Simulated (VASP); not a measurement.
# AlRh in VASP: work function with PBEsol+D3(BJ)

Aim: the work function of AlRh with PBEsol+D3(BJ).

All numbers are computed with VASP 6.6.1; they aren't measurements. Logs are shortened: lines on timing, memory, paths and dates and some standing lists are left out, and cuts for length are marked.

### 1 The cell of the first run

The cell holds a slab with vacuum, 12 atoms: a = 2.943 Å, b = 4.162 Å, c = 24.405 Å, α = 90.00°, β = 90.00°, γ = 90.00°.

### 2 Work function, PBEsol+D3(BJ)

INCAR reads:

```
PREC = Accurate
ENCUT = 520
EDIFF = 1E-6
ISMEAR = 1
SIGMA = 0.1
LREAL = F
LASPH = T
NELM = 80
ALGO = Fast
ISIF = 2
LWAVE = F
LCHARG = T
LDIPOL = T
IDIPOL = 3
DIPOL = 0.5 0.5 0.500
GGA = PS
IVDW = 12
LVHAR = T
LVACPOTAV = T
KPAR = 4
```

KPOINTS reads:

```
regular mesh
0
Gamma
  13 9 1
```

POSCAR reads:

```
AlRh                                    
1.0
    2.9429600000      0.0000000000      0.0000000000
    0.0000000000      4.1619739000      0.0000000000
    0.0000000000      0.0000000000     24.4049543900
  Rh              Al            
     6     6
Direct
     0.0000000000000000    0.0000000000000000    0.2895216179850331
     0.0000000000000000    0.5000000000000000    0.3733287971495849
     0.0000000000000000    0.0000000000000000    0.4575249685127719
     0.0000000000000000    0.5000000000000000    0.5424750314872280
     0.0000000000000000    0.0000000000000000    0.6266671228504184
     0.0000000000000000    0.5000000000000000    0.7104783820149668
     0.5000000000000000    0.5000000000000000    0.2817099567618775
     0.5000000000000000    0.0000000000000000    0.3707491894379690
     0.5000000000000000    0.5000000000000000    0.4570652879543848
     0.5000000000000000    0.0000000000000000    0.5429347120456151
     0.5000000000000000    0.5000000000000000    0.6292467305620346
     0.5000000000000000    0.0000000000000000    0.7182900432381225
```

Potentials or basis: VASP PAW PBE potentials, release 64 (Rh_pv, Al).

On the command line:

```sh
cat potpaw_PBE.64/Rh_pv/POTCAR potpaw_PBE.64/Al/POTCAR > POTCAR
mpirun -np 4 vasp_std > vasp.out
```

OUTCAR:

```text
PREC = Accurate
   ENCUT = 520
   EDIFF = 1E-6
   ISMEAR = 1
   LREAL = F
   LASPH = T
   NELM = 80
   ISIF = 2
   GGA = PS
   IVDW = 12
 IVDW          = 12

 ion  position               nearest neighbor table
   1  0.000  0.000  0.290-   8 2.47   8 2.47   7 2.56   7 2.56   7 2.56   7 2.56   2 2.92   2 2.92

   2  0.000  0.500  0.373-   9 2.52   9 2.52   8 2.55   8 2.55   8 2.55   8 2.55   7 2.68   7 2.68
                             1 2.92   1 2.92   3 2.92   3 2.92
   3  0.000  0.000  0.458-   9 2.55   9 2.55   9 2.55   9 2.55  10 2.55  10 2.55   8 2.58   8 2.58
                             2 2.92   2 2.92   4 2.94   4 2.94
   4  0.000  0.500  0.542-  10 2.55  10 2.55  10 2.55  10 2.55   9 2.55   9 2.55  11 2.58  11 2.58
                             5 2.92   5 2.92   3 2.94   3 2.94
   5  0.000  0.000  0.627-  10 2.52  10 2.52  11 2.55  11 2.55  11 2.55  11 2.55  12 2.68  12 2.68
                             6 2.92   6 2.92   4 2.92   4 2.92
   6  0.000  0.500  0.710-  11 2.47  11 2.47  12 2.56  12 2.56  12 2.56  12 2.56   5 2.92   5 2.92

   7  0.500  0.500  0.282-   1 2.56   1 2.56   1 2.56   1 2.56   2 2.68   2 2.68   8 3.01   8 3.01

   8  0.500  0.000  0.371-   1 2.47   1 2.47   2 2.55   2 2.55   2 2.55   2 2.55   3 2.58   3 2.58
                             9 2.96   9 2.96   7 3.01   7 3.01
   9  0.500  0.500  0.457-   2 2.52   2 2.52   3 2.55   3 2.55   3 2.55   3 2.55   4 2.55   4 2.55
                            10 2.95  10 2.95   8 2.96   8 2.96
  10  0.500  0.000  0.543-   5 2.52   5 2.52   4 2.55   4 2.55   4 2.55   4 2.55   3 2.55   3 2.55
                             9 2.95   9 2.95  11 2.96  11 2.96
  11  0.500  0.500  0.629-   6 2.47   6 2.47   5 2.55   5 2.55   5 2.55   5 2.55   4 2.58   4 2.58
                            10 2.96  10 2.96  12 3.01  12 3.01
  12  0.500  0.000  0.718-   6 2.56   6 2.56   6 2.56   6 2.56   5 2.68   5 2.68  11 3.01  11 3.01

  LATTYP: Found a simple orthorhombic cell.
 ALAT       =     2.9429600000
 B/A-ratio  =     1.4142135469
 C/A-ratio  =     8.2926558261

  Lattice vectors:

 A1 = (   2.9429600000,   0.0000000000,   0.0000000000)
 A2 = (   0.0000000000,   4.1619739000,   0.0000000000)
 A3 = (   0.0000000000,   0.0000000000,  24.4049543900)

Analysis of symmetry for initial positions (statically):
=====================================================================
 Subroutine PRICEL returns:
 Original cell was already a primitive cell.

 Routine SETGRP: Setting up the symmetry group for a
 simple orthorhombic supercell.

 Subroutine GETGRP returns: Found  8 space group operations
 (whereof  4 operations were pure point group operations)
 out of a pool of  8 trial point group operations.

The static configuration has the point symmetry C_2v.
 The point group associated with its full space group is D_2h.

[... 154 lines left out ...]
  volume/ion in A,a.u.               =      24.91       168.10
  Fermi-wavevector in a.u.,A,eV,Ry     =   1.165992  2.203405 18.497624  1.359537
  Thomas-Fermi vector in A             =   2.302511
   LORBIT       =      0    0 simple, 1 ext, 2 COOP (PROOUT), +10 PAW based schemes
   GGA     = PS    functional components
   LHFCALC =     F    Hartree Fock is set to
   AEXX    =    0.0000 exact exchange contribution
   IVDW    =    12    specifies the selected vdW correction
   LEPSILON=     F    determine dielectric tensor
   LRPA    =     F    only Hartree local field effects (RPA)
 non-spin polarized calculation
 RMM-DIIS sequential band-by-band and
 Methfessel and Paxton  Order N= 1 SIGMA  =   0.10
  energy-cutoff  :      520.00
  volume of cell :      298.92
 maximum number of plane-waves:      8123
 NGX is ok and might be reduce to    24
   NGX = 11   NGY = 15   NGZ = 91

 number of electron     108.0000002 magnetization

 dipolmoment           0.000000      0.000000      0.001160 electrons x Angstroem

 Free energy of the ion-electron system (eV)
  ---------------------------------------------------
  ext. energy  EPLUGINS =         0.00000000
  ---------------------------------------------------
  free energy    TOTEN  =       -83.34756615 eV

  energy without entropy =      -83.35074587  energy(sigma->0) =      -83.34862606

 E-fermi :   3.5803     XC(G=0):  -7.4775

 val. band max:        3.5588019402   @ k =   0.3846   0.1111   0.0000
 cond. band min:       3.6022568842   @ k =   0.2308   0.0000   0.0000
 fundamental gap:      0.0434549440
 Fermi energy:         3.5803393141

 k-point     1 :       0.0000    0.0000    0.0000
  band No.  band energies     occupation
      1     -43.0428      2.00000
      2     -43.0240      2.00000
      3     -42.9683      2.00000
      4     -42.9506      2.00000
      5     -42.9092      2.00000
      6     -42.8944      2.00000
[... 1597 lines left out ...]
     63       8.7590      0.00000
     64       8.9731      0.00000

 [... further k-points ...]

------------------------ aborting loop because EDIFF is reached ----------------------------------------

 Edisp (eV)   -4.93024

 E8    (eV) :    -3.3770

  FORCE on cell =-STRESS in cart. coord.  units (eV):
  Direction    XX          YY          ZZ          XY          YZ          ZX
  --------------------------------------------------------------------------------------
  -------------------------------------------------------------------------------------
  Total      -6.41337    -4.57624    -0.15670     0.00000     0.00000     0.00000
  in kB     -34.37439   -24.52777    -0.83990     0.00000     0.00000     0.00000
  external pressure =      -19.91 kB  Pullay stress =        0.00 kB

 VOLUME and BASIS-vectors are now :
 -----------------------------------------------------------------------------
  energy-cutoff  :      520.00
  volume of cell :      298.92
      direct lattice vectors                 reciprocal lattice vectors
     2.942960000  0.000000000  0.000000000     0.339793949  0.000000000  0.000000000
     0.000000000  4.161973900  0.000000000     0.000000000  0.240270608  0.000000000
     0.000000000  0.000000000 24.404954390     0.000000000  0.000000000  0.040975287

 POSITION                                       TOTAL-FORCE (eV/Angst)
 -----------------------------------------------------------------------------------
      0.00000      0.00000      7.06576         0.000000      0.000000      0.002186
      0.00000      2.08099      9.11107         0.000000      0.000000      0.003914
      0.00000      0.00000     11.16588         0.000000      0.000000      0.001684
      0.00000      2.08099     13.23908         0.000000      0.000000     -0.001684
      0.00000      0.00000     15.29378         0.000000      0.000000     -0.003914
      0.00000      2.08099     17.33919         0.000000      0.000000     -0.002186
      1.47148      2.08099      6.87512         0.000000      0.000000     -0.002543
      1.47148      0.00000      9.04812         0.000000      0.000000     -0.001398
      1.47148      2.08099     11.15466         0.000000      0.000000      0.005147
      1.47148      0.00000     13.25030         0.000000      0.000000     -0.005147
      1.47148      2.08099     15.35674         0.000000      0.000000      0.001398
      1.47148      0.00000     17.52984         0.000000      0.000000      0.002543
 -----------------------------------------------------------------------------------
    total drift:                                0.000000      0.000000      0.257950

  FREE ENERGIE OF THE ION-ELECTRON SYSTEM (eV)
  ---------------------------------------------------
  free  energy   TOTEN  =       -88.2778094837 eV

  energy  without entropy=      -88.2809892099  energy(sigma->0) =      -88.27886939

 vacuum level on the upper side and lower side of the slab         8.577         8.560
```

stdout:

```text
POSCAR found type information on POSCAR RhAl
 POSCAR found :  2 types and      12 ions
 scaLAPACK will be used
 -----------------------------------------------------------------------------
[... 23 lines left out ...]
|     Did not find any points to average over, which means that no vacuum     |
|     field-free region was found. Please increase the size of  your cell     |
|     in the dimension of the dipole correction to obtain accurate            |
|     workfunction values.                                                    |
|                                                                             |
 -----------------------------------------------------------------------------
```

Wall time 3.7 min (4 MPI ranks of Intel Xeon Platinum 8488C (Sapphire Rapids), shared host); peak memory 0.67 GiB.

Results:

* Free energy: -88.2778 eV
* Largest force: 0.005 eV/Å
* Band gap on the k mesh: zero (bands 54 and 55 overlap by 1.87 eV)
* Dispersion energy per atom: -0.411 eV

Forces in eV/Å, atoms in the order of the input:
```
Rh   0.000  0.000  0.002
Rh   0.000  0.000  0.004
Rh   0.000  0.000  0.002
Rh   0.000  0.000 -0.002
Rh   0.000  0.000 -0.004
Rh   0.000  0.000 -0.002
Al   0.000  0.000 -0.003
Al   0.000  0.000 -0.001
Al   0.000  0.000  0.005
Al   0.000  0.000 -0.005
Al   0.000  0.000  0.001
Al   0.000  0.000  0.003
```

Caveat: the PAW data sets were made with another functional, which shifts forces and pressure a little.
